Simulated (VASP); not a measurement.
Here is a VASP 6.6.1 calculation.

INCAR

```
SYSTEM = Zn3S4
PREC = Accurate
ENCUT = 500
EDIFF = 1E-6
ISMEAR = 0
SIGMA = 0.2
LREAL = .FALSE.
LASPH = .TRUE.
NELM = 120
ALGO = Normal
ISIF = 2
LWAVE = .FALSE.
LCHARG = .TRUE.
GGA = PE
LELF = .TRUE.
LVHAR = .TRUE.
NBANDS = 39
GGA_COMPAT = .FALSE.
```

The input KPOINTS:

```
Automatic mesh
0
G
  3 3 3
  0 0 0
```

The input POSCAR:

```
Zn3S4
1.0
    3.3999186159      1.9629439281      3.4742840403
   -3.3999186159      1.9629439281      3.4742840403
    0.0000000000     -3.9258878562      3.4742840403
Zn S
3 4
Direct
    0.7875447892      0.7875447892      0.7875447892
    0.2124552108      0.2124552108      0.2124552108
    0.5000000000      0.5000000000      0.5000000000
    0.5000000000      0.5000000000      0.0000000000
    0.0000000000      0.5000000000      0.5000000000
    0.5000000000      0.0000000000      0.5000000000
    0.0000000000      0.0000000000      0.0000000000
```

Potentials or basis: VASP PAW PBE potentials, release 64 (Zn, S).

Run with:

```sh
$ cat potpaw_PBE.64/Zn/POTCAR potpaw_PBE.64/S/POTCAR > POTCAR
$ mpirun -np 1 vasp_std > vasp.out
```

(1) Predict the band gap on the k mesh.

(2) Predict the largest force.

(3) Predict the pressure.

## Answers

(1) zero (bands 30 and 31 overlap by 0.77 eV).

(2) 0.023 eV/Å.

(3) 0.3 GPa.

Caveat: the k points lie up to 0.41 Å⁻¹ apart, too coarse for converged energies and pressures of a metal; semilocal functionals underestimate gaps, and a narrow one can read as zero.

Cost: the PBE single point behind this (7 atoms in its input) needed 57 s on one MPI rank of Intel Xeon (Emerald Rapids). The host was shared with other jobs, which can slow a run.
